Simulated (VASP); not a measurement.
Here is a VASP 6.6.1 calculation.

Contents of INCAR:

```
SYSTEM = GaN
ALGO = Normal
EDIFF = 1E-6
ENCUT = 600
GGA = PE
GGA_COMPAT = .FALSE.
ISIF = 2
ISMEAR = 0
LASPH = .TRUE.
LCHARG = .TRUE.
LELF = .TRUE.
LREAL = .FALSE.
LVHAR = .TRUE.
LWAVE = .FALSE.
NBANDS = 26
NELM = 120
PREC = Accurate
SIGMA = 0.01
```

Contents of KPOINTS:

```
k-points
0
G
  9 9 6
  0 0 0
```

Contents of POSCAR:

```
GaN
1.0
    3.1900000000      0.0000000000      0.0000000000
   -1.5950000000      2.7626210381      0.0000000000
    0.0000000000      0.0000000000      5.1890000000
Ga N
2 2
Direct
    0.6666666700      0.3333333300      0.0000000000
    0.3333333300      0.6666666700      0.5000000000
    0.6666666700      0.3333333300      0.3750000000
    0.3333333300      0.6666666700      0.8750000000
```

Potentials or basis: VASP PAW PBE potentials, release 64 (Ga_d, N).

Launch:

```bash
$ cat potpaw_PBE.64/Ga_d/POTCAR potpaw_PBE.64/N/POTCAR > POTCAR
$ mpirun -np 1 vasp_std > vasp.out
```

Problem. What does it give for the pressure?

Solution. 5.1 GPa.

Problem. Predict the largest force.

Solution. 0.118 eV/Å.

Problem. What does it give for the band gap on the k mesh?

Solution. 1.90 eV.

Stress tensor (GPa, compression positive):
```
4.58 0.00 0.00
0.00 4.58 0.00
0.00 0.00 6.14
```

Caveat: the cell stands under pressure. As with any semilocal functional, this PBE gap is likely too small.

Timing: the PBE single point behind this (4 atoms in its input) took 71 s on one MPI rank of Intel Xeon (Emerald Rapids). The host was shared, so the time is rough.
